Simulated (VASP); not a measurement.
Input of a VASP 6.6.1 run:

INCAR

```
ALGO = Normal
EDIFF = 1E-6
ENCUT = 750
GGA = PE
GGA_COMPAT = False
ISIF = 2
ISMEAR = 0
LASPH = True
LCHARG = False
LREAL = False
LWAVE = False
NBANDS = 16
NELM = 120
PREC = Accurate
SIGMA = 0.2
```

File KPOINTS:

```
k-points
0
Gamma
  4 4 4
```

The input POSCAR:

```
Li4Si
1.0
    4.3975642007      0.0000000000      0.0000000000
    0.0000000000      4.3975642007      0.0000000000
    0.0000000000      0.0000000000      4.3975642007
Li Si
4 1
Direct
    0.0000000000      0.5000000000      0.5000000000
    0.5000000000      0.0000000000      0.5000000000
    0.5000000000      0.5000000000      0.0000000000
    0.5000000000      0.5000000000      0.5000000000
    0.0000000000      0.0000000000      0.0000000000
```

Potentials or basis: VASP PAW PBE potentials, release 64 (Li_sv, Si).

Command:

```console
$ cat potpaw_PBE.64/Li_sv/POTCAR potpaw_PBE.64/Si/POTCAR > POTCAR
$ mpirun -np 1 vasp_std > vasp.out
```

(1) What does it give for the pressure?

(2) Estimate the band gap on the k mesh.

Results:

(1) -0.2 GPa.

(2) zero (bands 8 and 9 overlap by 1.19 eV).

The PBE single point behind this (5 atoms in its input) took 16 s of wall time on one MPI rank of Intel Xeon 8481C. The host was shared with other jobs, which can slow a run.
